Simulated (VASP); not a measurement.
Set up this calculation in VASP 6.6.1, as the native input.

- Task: single point
- Functional: PBEsol
- Potentials or basis: VASP PAW PBE potentials, release 64 (Mg)
- Cutoff: 520 eV
- k mesh: 18 × 18 × 18
- Occupations: gaussian, width 0.15 eV
- Spin: no spin polarisation
- Dipole correction: no
- Further INCAR settings: ALGO = Normal; EDIFF = 1e-06; NBANDS = 7

The structure of Mg lies in POSCAR:

```
Mg
1.0
    0.0000000000      2.3115836800      2.3115836800
    2.3115836800      0.0000000000      2.3115836800
    2.3115836800      2.3115836800      0.0000000000
Mg
1
Direct
    0.0000000000      0.0000000000      0.0000000000
```

This isn't the form of Mg at room conditions, which is hcp.

This cell differs from its parent crystal: strain +0.030 along x and y, +0.030 along z.

The input as run:

INCAR

```
PREC     = Accurate       # precision mode
ENCUT    = 520            # plane-wave cutoff, eV
EDIFF    = 1E-6           # SCF threshold, eV
ISMEAR   = 0              # smearing method
SIGMA    = 0.15           # smearing width, eV
LREAL    = False          # projectors in reciprocal space
LASPH    = True           # aspherical terms in the spheres
NELM     = 60             # most SCF steps
ALGO     = Normal         # electronic algorithm
ISIF     = 2              # what is computed and relaxed
LWAVE    = False          # write WAVECAR
LCHARG   = False          # write CHGCAR
GGA      = PS             # functional
NBANDS   = 7              # bands
```

KPOINTS

```
Automatic mesh
0
Gamma
  18 18 18
```

Potentials or basis: VASP PAW PBE potentials, release 64 (Mg).

Run with:

```bash
$ cat potpaw_PBE.64/Mg/POTCAR > POTCAR
$ mpirun -np 1 vasp_std > vasp.out
```

Results of the run:

- Pressure: -2.7 GPa
- Band gap on the k mesh: zero (bands 1 and 2 overlap by 2.36 eV)

Caveat: the cell differs from its parent crystal (strain +0.030 along x and y, +0.030 along z); the PAW data sets were made with another functional, which shifts forces and pressure a little.

Run time: 7.9 s on 1 thread of Intel Xeon 8481C (shared host), peak memory 0.16 GiB.
